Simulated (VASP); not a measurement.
# N in VASP: single point with PBE+D3(BJ)

Aim: the single point of N with PBE+D3(BJ).

Everything below comes from runs of VASP 6.6.1. Logs are shortened: lines on timing, memory, paths and dates and some standing lists are left out, and cuts for length are marked.

### Step 1. The cell of the first run

The cell holds a disordered packing, 12 atoms: a = 7.261 Å, b = 7.261 Å, c = 7.261 Å, α = 90.00°, β = 90.00°, γ = 90.00°.

### Step 2. Single point, PBE+D3(BJ)

INCAR

```
  ALGO = Normal
  EDIFF = 1E-6
  ENCUT = 520
  GGA = PE
  GGA_COMPAT = False
  ISIF = 2
  ISMEAR = -1
  IVDW = 12
  LASPH = True
  LCHARG = False
  LREAL = False
  LWAVE = False
  NBANDS = 42
  NELM = 120
  PREC = Accurate
  SIGMA = 0.02
```

KPOINTS

```
k-points
0
Gamma
  1 1 1
```

POSCAR

```
N
1.0
    7.2609030000      0.0000000000      0.0000000000
    0.0000000000      7.2609030000      0.0000000000
    0.0000000000      0.0000000000      7.2609030000
N
12
Direct
    0.6633334724      0.8883330352      0.7485294873
    0.6147720194      0.7473726064      0.7815556825
    0.8018837326      0.2196145576      0.7719563255
    0.8112489590      0.2756406469      0.6301970981
    0.6186558339      0.6693933248      0.2060900690
    0.5650261407      0.7758125952      0.2976489288
   -0.0330261952      0.1899212811      0.2709993509
    0.0147089143      0.0787229908      0.3605198968
    0.4929689875      0.1285239591      0.0188130870
    0.3801730997      0.2193941993     -0.0009502950
    0.1460148965      0.6116181417      0.6230354544
    0.1509867299      0.5058186289      0.7335588976
```

Potentials or basis: VASP PAW PBE potentials, release 64 (N).

Run with:

```console
$ cat potpaw_PBE.64/N/POTCAR > POTCAR
$ mpirun -np 1 vasp_gam > vasp.out
```

OUTCAR:

```text
EDIFF = 1E-6
   ENCUT = 520
   GGA = PE
   ISIF = 2
   ISMEAR = -1
   IVDW = 12
   LASPH = True
   LREAL = False
   NELM = 120
   PREC = Accurate
 IVDW          = 12

 ion  position               nearest neighbor table
   1  0.663  0.888  0.749-   2 1.11
   2  0.615  0.747  0.782-   1 1.11
   3  0.802  0.220  0.772-   4 1.11
   4  0.811  0.276  0.630-   3 1.11
   5  0.619  0.669  0.206-   6 1.09
   6  0.565  0.776  0.298-   5 1.09
   7  0.967  0.190  0.271-   8 1.09
   8  0.015  0.079  0.361-   7 1.09
   9  0.493  0.129  0.019-  10 1.06
  10  0.380  0.219  0.999-   9 1.06
  11  0.146  0.612  0.623-  12 1.11
  12  0.151  0.506  0.734-  11 1.11

  LATTYP: Found a simple cubic cell.
 ALAT       =     7.2609030000

  Lattice vectors:

 A1 = (   7.2609030000,   0.0000000000,   0.0000000000)
 A2 = (   0.0000000000,   7.2609030000,   0.0000000000)
 A3 = (   0.0000000000,   0.0000000000,   7.2609030000)

Analysis of symmetry for initial positions (statically):
=====================================================================
 Subroutine PRICEL returns:
 Original cell was already a primitive cell.

 Routine SETGRP: Setting up the symmetry group for a
 simple cubic supercell.

 Subroutine GETGRP returns: Found  1 space group operations
 (whereof  1 operations were pure point group operations)
 out of a pool of 48 trial point group operations.

The static configuration has the point symmetry C_1 .

Analysis of symmetry for dynamics (positions and initial velocities):
=====================================================================
 Subroutine PRICEL returns:
 Original cell was already a primitive cell.

 Routine SETGRP: Setting up the symmetry group for a
 simple cubic supercell.

 Subroutine GETGRP returns: Found  1 space group operations
 (whereof  1 operations were pure point group operations)
 out of a pool of 48 trial point group operations.

The dynamic configuration has the point symmetry C_1 .

 Subroutine INISYM returns: Found  1 space group operations
 (whereof  1 operations are pure point group operations),
[... 95 lines left out ...]
   NSW    =      0    number of steps for IOM
   IBRION =     -1    ionic relax: 0-MD 1-quasi-New 2-CG
   NFREE  =      0    steps in history (QN), initial steepest desc. (CG)
   ISIF   =      2    stress and relaxation
   ISYM   =      2    0-nonsym 1-usesym 2-fastsym
   POTIM  = 0.5000    time-step for ionic-motion
   TEBEG  =    0.0;   TEEND  =   0.0 temperature during run
   PSTRESS=    0.0 pullay stress
   NELECT =      60.0000    total number of electrons
   NUPDOWN=      -1.0000    fix difference up-down
   EMIN   =  10.00;   EMAX   =-10.00  energy-range for DOS
   EFERMI =   0.00;   METHOD = LEGACY
   ISMEAR =    -1;   SIGMA  =   0.02  broadening in eV -4-tet -1-fermi 0-gaus
   EFERMI_NEDOS =   21; number of points for ismear=-14 and -15
   IALGO  =     38    algorithm
   IMIX   =      4    mixing-type and parameters
     AMIX     =   0.40;   BMIX     =  1.00
     AMIX_MAG =   1.60;   BMIX_MAG =  1.00
  volume/ion in A,a.u.               =      31.90       215.27
  Fermi-wavevector in a.u.,A,eV,Ry     =   0.882676  1.668016 10.600527  0.779117
  Thomas-Fermi vector in A             =   2.003339
   LORBIT       =      0    0 simple, 1 ext, 2 COOP (PROOUT), +10 PAW based schemes
   GGA     = PE    functional components
   LHFCALC =     F    Hartree Fock is set to
   AEXX    =    0.0000 exact exchange contribution
   IVDW    =    12    specifies the selected vdW correction
   LEPSILON=     F    determine dielectric tensor
   LRPA    =     F    only Hartree local field effects (RPA)
 non-spin polarized calculation
  energy-cutoff  :      520.00
  volume of cell :      382.80
 maximum number of plane-waves:      5198
 NGX is ok and might be reduce to    54

 number of electron      60.0000000 magnetization

 Free energy of the ion-electron system (eV)
  ---------------------------------------------------
  ext. energy  EPLUGINS =         0.00000000
  ---------------------------------------------------
  free energy    TOTEN  =       -99.33331579 eV

  energy without entropy =      -99.33331579  energy(sigma->0) =      -99.33331579

 E-fermi :  -6.6094     XC(G=0):  -5.1637

 val. band max:       -7.1681085945   @ k =   0.0000   0.0000   0.0000
 cond. band min:       0.0062383626   @ k =   0.0000   0.0000   0.0000
 fundamental gap:      7.1743469571
 Fermi energy:        -6.6093591743

 k-point     1 :       0.0000    0.0000    0.0000
  band No.  band energies     occupation
      1     -26.5271      2.00000
      2     -26.1085      2.00000
      3     -25.9717      2.00000
      4     -25.8419      2.00000
      5     -25.7659      2.00000
      6     -25.6483      2.00000
[... 34 lines left out ...]
     41       1.0206      0.00000
     42       1.2758      0.00000

------------------------ aborting loop because EDIFF is reached ----------------------------------------

 Edisp (eV)   -0.44844

 E8    (eV) :    -0.1066

  FORCE on cell =-STRESS in cart. coord.  units (eV):
  Direction    XX          YY          ZZ          XY          YZ          ZX
  --------------------------------------------------------------------------------------
  -------------------------------------------------------------------------------------
  Total       7.09760     9.61781     4.28848    -6.03858    -0.95880     0.20875
  in kB      29.70640    40.25455    17.94907   -25.27396    -4.01297     0.87369
  external pressure =       29.30 kB  Pullay stress =        0.00 kB

 VOLUME and BASIS-vectors are now :
 -----------------------------------------------------------------------------
  energy-cutoff  :      520.00
  volume of cell :      382.80
      direct lattice vectors                 reciprocal lattice vectors
     7.260903000  0.000000000  0.000000000     0.137723917  0.000000000  0.000000000
     0.000000000  7.260903000  0.000000000     0.000000000  0.137723917  0.000000000
     0.000000000  0.000000000  7.260903000     0.000000000  0.000000000  0.137723917

 POSITION                                       TOTAL-FORCE (eV/Angst)
 -----------------------------------------------------------------------------------
      4.81640      6.45010      5.43500         0.069359      0.099793     -0.282846
      4.46380      5.42660      5.67480        -0.194216     -0.658789      0.111616
      5.82240      1.59460      5.60510         0.201743      0.144344      0.620748
      5.89040      2.00140      4.57580        -0.159292      0.423949     -0.389632
      4.49200      4.86040      1.49640         1.283780     -2.579525     -2.158143
      4.10260      5.63310      2.16120        -1.286502      2.535737      2.209485
      7.02110      1.37900      1.96770        -0.972435      2.378785     -2.096182
      0.10680      0.57160      2.61770         1.110986     -2.498855      1.816821
      3.57940      0.93320      0.13660         7.233323     -5.885105      1.449546
      2.76040      1.59300      7.25400        -7.353130      5.941371     -1.256238
      1.06020      4.44090      4.52380         0.018107      0.213056     -0.201064
      1.09630      3.67270      5.32630         0.048276     -0.114761      0.175890
 -----------------------------------------------------------------------------------
    total drift:                               -0.000264     -0.000137      0.000176

  FREE ENERGIE OF THE ION-ELECTRON SYSTEM (eV)
  ---------------------------------------------------
  free  energy   TOTEN  =       -99.7817542175 eV

  energy  without entropy=      -99.7817542175  energy(sigma->0) =      -99.78175422
```

OSZICAR:

```text
N       E                     dE             d eps       ncg     rms          rms(c)
DAV:   1     0.524076073798E+03    0.52408E+03   -0.30155E+04    92   0.124E+03
DAV:   2    -0.393359722550E+02   -0.56341E+03   -0.54714E+03   110   0.289E+02
DAV:   3    -0.103340967366E+03   -0.64005E+02   -0.63500E+02   104   0.107E+02
DAV:   4    -0.104825887099E+03   -0.14849E+01   -0.14650E+01   104   0.187E+01
DAV:   5    -0.104851115665E+03   -0.25229E-01   -0.25152E-01   102   0.236E+00    0.199E+01
DAV:   6    -0.100398449347E+03    0.44527E+01   -0.65510E+00    94   0.114E+01    0.114E+01
DAV:   7    -0.993633628211E+02    0.10351E+01   -0.46753E+00   102   0.964E+00    0.317E+00
DAV:   8    -0.993362462546E+02    0.27117E-01   -0.41366E-01   102   0.308E+00    0.573E-01
DAV:   9    -0.993333809499E+02    0.28653E-02   -0.20076E-02   104   0.648E-01    0.247E-01
DAV:  10    -0.993335322568E+02   -0.15131E-03   -0.10503E-03   112   0.208E-01    0.831E-02
DAV:  11    -0.993334001565E+02    0.13210E-03   -0.24025E-04   120   0.996E-02    0.380E-02
DAV:  12    -0.993333665120E+02    0.33644E-04   -0.77242E-05   104   0.522E-02    0.164E-02
DAV:  13    -0.993333184136E+02    0.48098E-04   -0.28160E-05   104   0.413E-02    0.991E-03
DAV:  14    -0.993333160340E+02    0.23796E-05   -0.82971E-06   120   0.178E-02    0.448E-03
DAV:  15    -0.993333157891E+02    0.24482E-06   -0.27716E-06    88   0.992E-03
   1 F= -.99781754E+02 E0= -.99781754E+02  d E =-.852008E-12
```

stdout:

```text
POSCAR found type information on POSCAR N
 POSCAR found :  1 types and      12 ions
 scaLAPACK will be used
 LDA part: xc-table for (Slater+PW92), standard interpolation
 POSCAR, INCAR and KPOINTS ok, starting setup
 FFT: planning ... GRIDC
 FFT: planning ... GRID_SOFT
 FFT: planning ... GRID
 WAVECAR not read
 entering main loop
```

It took 31 s on 1 thread of Intel Xeon (Emerald Rapids), shared host; peak memory 0.35 GiB.

What came out:

* Free energy: -99.7818 eV
* Pressure: 2.9 GPa
* Largest force: 9.537 eV/Å
* Dispersion energy per atom: -0.037 eV

Forces in eV/Å, atoms in the order of the input:
```
N    0.069  0.100 -0.283
N   -0.194 -0.659  0.112
N    0.202  0.144  0.621
N   -0.159  0.424 -0.390
N    1.284 -2.580 -2.158
N   -1.287  2.536  2.209
N   -0.972  2.379 -2.096
N    1.111 -2.499  1.817
N    7.233 -5.885  1.450
N   -7.353  5.941 -1.256
N    0.018  0.213 -0.201
N    0.048 -0.115  0.176
```

Caveat: the k points lie up to 0.87 Å⁻¹ apart, too coarse for converged energies, forces and pressures; the standard files for N, O and F lose accuracy on very short bonds.
